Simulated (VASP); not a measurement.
# CdSb2O4 (P-1) in VASP: relaxation of cell and atoms with PBE

Aim: the relaxation of cell and atoms of CdSb2O4 with PBE.

Everything below comes from runs of VASP 6.6.1. Logs are shortened: lines on timing, memory, paths and dates and some standing lists are left out, and cuts for length are marked.

**1. The cell of the first run**

The typed cell holds 7 atoms: a = 3.485 Å, b = 5.972 Å, c = 6.016 Å, α = 103.84°, β = 106.67°, γ = 90.10°.

The cell was generated, and may not be a known phase.

**2. Relaxation of cell and atoms, PBE**

Contents of INCAR:

```
ALGO = All
EDIFF = 1E-7
EDIFFG = -0.08
ENCUT = 800
GGA = PE
GGA_COMPAT = False
IBRION = 2
ISEARCH = 1
ISIF = 3
ISMEAR = 0
KPAR = 4
LASPH = True
LCHARG = False
LREAL = False
LWAVE = False
NELM = 300
NELMIN = 4
NSW = 36
PREC = Accurate
SIGMA = 0.15
```

Contents of KPOINTS:

```
k-points
0
Gamma
  4 2 2
```

Contents of POSCAR:

```
CdSb2O4
1.0
    3.4850999000      0.0000000000      0.0000000000
   -0.0107457300      5.9716318100      0.0000000000
   -1.7256376400     -1.4421427200      5.5793559900
Cd Sb O
1 2 4
Direct
    0.0000000000      0.5000000000      0.0000000000
    0.7685278100      0.7641999100      0.5375885400
    0.2314721900      0.2358000900      0.4624114600
    0.8480338500      0.1509443800      0.6968292000
    0.3711528500      0.6068188000      0.7421265200
    0.1519661500      0.8490556200      0.3031708000
    0.6288471500      0.3931812000      0.2578734800
```

Potentials or basis: VASP PAW PBE potentials, release 64 (Cd, Sb, O).

Command:

```
> cat potpaw_PBE.64/Cd/POTCAR potpaw_PBE.64/Sb/POTCAR potpaw_PBE.64/O/POTCAR > POTCAR
> mpirun -np 4 vasp_std > vasp.out
```

OUTCAR:

```text
EDIFF = 1E-7
   EDIFFG = -0.08
   ENCUT = 800
   GGA = PE
   IBRION = 2
   ISIF = 3
   ISMEAR = 0
   LASPH = True
   LREAL = False
   NELM = 300
   NELMIN = 4
   NSW = 36
   PREC = Accurate

 ion  position               nearest neighbor table
   1  0.000  0.500  0.000-   4 2.36   6 2.36   5 2.47   7 2.47   7 2.48   5 2.48   3 3.42   2 3.42
                             3 3.56   2 3.56   2 3.56   3 3.56
   2  0.769  0.764  0.538-   4 2.26   6 2.33   6 2.34   7 2.39   5 2.42   5 2.43   1 3.42   3 3.43
                             3 3.43   3 3.53   3 3.54   1 3.56   1 3.56
   3  0.231  0.236  0.462-   6 2.26   4 2.33   4 2.34   5 2.39   7 2.42   7 2.43   1 3.42   2 3.43
                             2 3.43   2 3.53   2 3.54   1 3.56   1 3.56
   4  0.848  0.151  0.697-   2 2.26   3 2.33   3 2.34   1 2.36
   5  0.371  0.607  0.742-   3 2.39   2 2.42   2 2.43   1 2.47   1 2.48
   6  0.152  0.849  0.303-   3 2.26   2 2.33   2 2.34   1 2.36
   7  0.629  0.393  0.258-   2 2.39   3 2.42   3 2.43   1 2.47   1 2.48

  LATTYP: Found a triclinic cell.
 ALAT       =     6.0253378604
 B/A-ratio  =     0.5784073824
 C/A-ratio  =     0.9910882371
 COS(alpha) =     0.0017994600
 COS(beta)  =     0.2398714397
 COS(gamma) =     0.2920105562

  Lattice vectors:

 A1 = (  -1.7594622600,   1.4421427200,  -5.5793559900)
 A2 = (  -3.4850999000,   0.0000000000,   0.0000000000)
 A3 = (  -0.0107457300,   5.9716318100,   0.0000000000)

Analysis of symmetry for initial positions (statically):
=====================================================================
 Subroutine PRICEL returns:
 Original cell was already a primitive cell.

 Routine SETGRP: Setting up the symmetry group for a
 triclinic supercell.

 Subroutine GETGRP returns: Found  2 space group operations
 (whereof  2 operations were pure point group operations)
 out of a pool of  2 trial point group operations.

The static configuration has the point symmetry S_2 .

Analysis of symmetry for dynamics (positions and initial velocities):
=====================================================================
 Subroutine PRICEL returns:
 Original cell was already a primitive cell.

 Routine SETGRP: Setting up the symmetry group for a
 triclinic supercell.

 Subroutine GETGRP returns: Found  2 space group operations
 (whereof  2 operations were pure point group operations)
 out of a pool of  2 trial point group operations.

The dynamic configuration has the point symmetry S_2 .

 Subroutine INISYM returns: Found  2 space group operations
[... 87 lines left out ...]
   ICHARG =      2    charge: 1-file 2-atom 10-const
   ISPIN  =      1    spin polarized calculation?
   LNONCOLLINEAR =      F non collinear calculations
   LSORBIT =      F    spin-orbit coupling
   LASPH  =      T    aspherical Exc in radial PAW
   ENCUT  =  800.0 eV  58.80 Ry    7.67 a.u.   8.04 13.77 13.87*2*pi/ulx,y,z
   NELM   =    300;   NELMIN=  4; NELMDL= -5     # of ELM steps
   EDIFF  = 0.1E-06   stopping-criterion for ELM
   LREAL  =      F    real-space projection
   EDIFFG = -.8E-01   stopping-criterion for IOM
   NSW    =     36    number of steps for IOM
   IBRION =      2    ionic relax: 0-MD 1-quasi-New 2-CG
   NFREE  =      1    steps in history (QN), initial steepest desc. (CG)
   ISIF   =      3    stress and relaxation
   ISYM   =      2    0-nonsym 1-usesym 2-fastsym
   POTIM  = 0.5000    time-step for ionic-motion
   TEBEG  =    0.0;   TEEND  =   0.0 temperature during run
   PSTRESS=    0.0 pullay stress
   NELECT =      46.0000    total number of electrons
   NUPDOWN=      -1.0000    fix difference up-down
   EMIN   =  10.00;   EMAX   =-10.00  energy-range for DOS
   EFERMI =   0.00;   METHOD = LEGACY
   ISMEAR =     0;   SIGMA  =   0.15  broadening in eV -4-tet -1-fermi 0-gaus
   EFERMI_NEDOS =   21; number of points for ismear=-14 and -15
   IALGO  =     58    algorithm
   IMIX   =      4    mixing-type and parameters
     AMIX     =   0.40;   BMIX     =  1.00
     AMIX_MAG =   1.60;   BMIX_MAG =  1.00
  volume/ion in A,a.u.               =      16.59       111.94
  Fermi-wavevector in a.u.,A,eV,Ry     =   1.202347  2.272107 19.669119  1.445639
  Thomas-Fermi vector in A             =   2.338131
   LORBIT       =      0    0 simple, 1 ext, 2 COOP (PROOUT), +10 PAW based schemes
   GGA     = PE    functional components
   LHFCALC =     F    Hartree Fock is set to
   AEXX    =    0.0000 exact exchange contribution
   IVDW    =     0    specifies the selected vdW correction
   LEPSILON=     F    determine dielectric tensor
   LRPA    =     F    only Hartree local field effects (RPA)
 conjugate gradient relaxation of ions
 non-spin polarized calculation
 Gauss-broadening in eV      SIGMA  =   0.15
  energy-cutoff  :      800.00
  volume of cell :      116.12
 maximum number of plane-waves:      5984
   NGX = 17   NGY = 27   NGZ = 27

--------------------------------------- Ionic step        1  -------------------------------------------

 number of electron      45.9999999 magnetization

 Free energy of the ion-electron system (eV)
  ---------------------------------------------------
  ext. energy  EPLUGINS =         0.00000000
  ---------------------------------------------------
  free energy    TOTEN  =       -35.40187377 eV

  energy without entropy =      -35.39985894  energy(sigma->0) =      -35.40086635

------------------------ aborting loop because EDIFF is reached ----------------------------------------

  FORCE on cell =-STRESS in cart. coord.  units (eV):
  Direction    XX          YY          ZZ          XY          YZ          ZX
  --------------------------------------------------------------------------------------
  -------------------------------------------------------------------------------------
  Total       -1.0951984      1.1398695     -2.3368029      0.0475253     -0.3018423     -0.0775584
  in kB      -15.1116213     15.7279966    -32.2433640      0.6557576     -4.1648403     -1.0701566
  external PRESSURE =     -10.5423296 kB  Pullay stress =       0.0000000 kB
[... 841 lines left out ...]
     26       9.7290      0.00000
     27      10.2812      0.00000

[... ionic steps 4 to 29 ...]

--------------------------------------- Ionic step       30  -------------------------------------------

 number of electron      46.0000000 magnetization

------------------------ aborting loop because EDIFF is reached ----------------------------------------
[... 77 lines left out ...]
--------------------------------------- Ionic step       32  -------------------------------------------

 number of electron      46.0000003 magnetization

 Free energy of the ion-electron system (eV)
  ---------------------------------------------------
  ext. energy  EPLUGINS =         0.00000000
  ---------------------------------------------------
  free energy    TOTEN  =       -37.28526213 eV

  energy without entropy =      -37.28526213  energy(sigma->0) =      -37.28526213

 E-fermi :   4.1766     XC(G=0):  -9.5494

 val. band max:        3.4563182746   @ k =   0.0000   0.5000   0.5000
 cond. band min:       5.4619851017   @ k =   0.0000   0.5000   0.5000
 fundamental gap:      2.0056668271
 Fermi energy:         4.1766284618
[... 392 lines left out ...]
  FREE ENERGIE OF THE ION-ELECTRON SYSTEM (eV)
  ---------------------------------------------------
  free  energy   TOTEN  =       -37.2852621286 eV

  energy  without entropy=      -37.2852621286  energy(sigma->0) =      -37.28526213

 reached required accuracy - stopping structural energy minimisation
```

CONTCAR:

```text
CdSb2O4
   1.00000000000000
     3.3770237041568389    0.0062045319458539   -0.0048700832714026
    -0.0004235854235386    6.8405541450788032   -0.3280467985345246
    -1.6826612810058024   -1.9234157152352958    5.3072706168835255
  Cd              Sb              O
     1     2     4
Direct
     1.0000000000000000    0.5000000000000000    1.0000000000000000
     0.7838620547358052    0.7592425891050355    0.5651210996815929
     0.2161379452641945    0.2407574108949644    0.4348789003184071
     0.8138825911794949    0.1876250861324000    0.6278178071790640
     0.3596359999568118    0.5315840664472810    0.7221472683332677
     0.1861174088205052    0.8123749138676000    0.3721821928209360
     0.6403640000431886    0.4684159335527192    0.2778527316667325

  0.00000000E+00  0.00000000E+00  0.00000000E+00
  0.00000000E+00  0.00000000E+00  0.00000000E+00
  0.00000000E+00  0.00000000E+00  0.00000000E+00
  0.00000000E+00  0.00000000E+00  0.00000000E+00
  0.00000000E+00  0.00000000E+00  0.00000000E+00
  0.00000000E+00  0.00000000E+00  0.00000000E+00
  0.00000000E+00  0.00000000E+00  0.00000000E+00
```

It took 10 min on 4 MPI ranks of Intel Xeon Platinum 8488C (Sapphire Rapids), shared host; peak memory 0.4 GiB.

Results:

```
Free energy                           : -37.2853 eV
Relaxed volume                        : 17.20 Å³/atom
Relaxed cell                          : a = 3.377 Å, b = 6.848 Å, c = 5.891 Å, α = 111.67°, β = 106.71°, γ = 89.89°
Space group after relaxing (to 0.1 Å) : C2/m (No. 12)
Energy gained by relaxing             : 269.1 meV/atom
Ionic steps                           : 32
Pressure after relaxing               : 0.1 GPa
Largest force after relaxing          : 0.058 eV/Å
Band gap on the k mesh                : 2.01 eV
```

Forces on the atoms (eV/Å):
```
Cd   0.000  0.000  0.000
Sb  -0.001  0.057 -0.007
Sb   0.001 -0.057  0.007
O   -0.005 -0.020  0.034
O    0.000 -0.032 -0.044
O    0.005  0.020 -0.034
O    0.000  0.032  0.044
```

Stress tensor (GPa, compression positive):
```
 0.72  0.01 -0.01
 0.01  0.18 -0.20
-0.01 -0.20 -0.65
```

The path:
```tsv
step	energy change (eV)	largest force (eV/Å)	pressure (GPa)	volume (Å³)
1	0.0000	0.8637	-1.05	116.12
2	-0.2192	1.0827	0.87	114.27
3	-0.6572	1.2845	9.91	108.66
4	-0.7129	1.2471	9.96	108.88
5	-0.8570	1.2434	10.31	109.55
6	-1.0094	2.0664	12.04	110.81
7	-1.2141	1.6458	8.96	113.31
8	-1.5648	0.8400	1.42	121.00
9	-1.6108	0.9565	-1.36	124.70
10	-1.6121	0.9748	-1.79	125.33
11	-1.6566	0.8410	-1.58	125.71
12	-1.7546	0.3779	-0.82	126.83
13	-1.7553	0.9210	1.41	129.03
14	-1.7910	0.4787	0.13	127.88
15	-1.8108	0.2999	-0.43	128.24
16	-1.8172	0.3364	-0.91	128.57
17	-1.8298	0.2242	-0.26	127.70
18	-1.8335	0.2076	0.32	126.94
19	-1.8398	0.0905	-0.14	126.98
20	-1.8417	0.1504	-0.58	127.02
21	-1.8471	0.1344	-0.31	126.32
22	-1.8507	0.2210	0.18	125.12
23	-1.8550	0.0740	-0.17	124.82
24	-1.8557	0.1038	-0.41	124.61
25	-1.8592	0.0749	-0.25	124.08
26	-1.8636	0.1020	0.15	122.74
27	-1.8667	0.1040	0.00	122.68
28	-1.8710	0.1904	-0.43	122.49
29	-1.8730	0.1809	-0.35	122.29
30	-1.8778	0.1592	-0.10	121.68
31	-1.8806	0.1585	0.43	120.46
32	-1.8834	0.0578	0.08	120.42
```

Final structure:
```cif
data_structure
_symmetry_space_group_name_H-M 'P 1'
_symmetry_Int_Tables_number 1
_cell_length_a 3.3770
_cell_length_b 6.8484
_cell_length_c 5.8905
_cell_angle_alpha 111.672
_cell_angle_beta 106.712
_cell_angle_gamma 89.894
_cell_volume 120.42
loop_
_atom_site_label
_atom_site_type_symbol
_atom_site_fract_x
_atom_site_fract_y
_atom_site_fract_z
_atom_site_occupancy
Cd1 Cd 0.00000 0.50000 0.00000 1
Sb1 Sb 0.78386 0.75924 0.56512 1
Sb2 Sb 0.21614 0.24076 0.43488 1
O1 O 0.81388 0.18763 0.62782 1
O2 O 0.35964 0.53158 0.72215 1
O3 O 0.18612 0.81237 0.37218 1
O4 O 0.64036 0.46842 0.27785 1
```

Caveat: the k points lie up to 0.60 Å⁻¹ apart in the final cell; spin-orbit coupling is left out, which moves the levels of the heavy elements; the relaxation stopped at a loose force limit of 0.08 eV/Å, so its end isn't a converged minimum. A k mesh can miss the band edges.
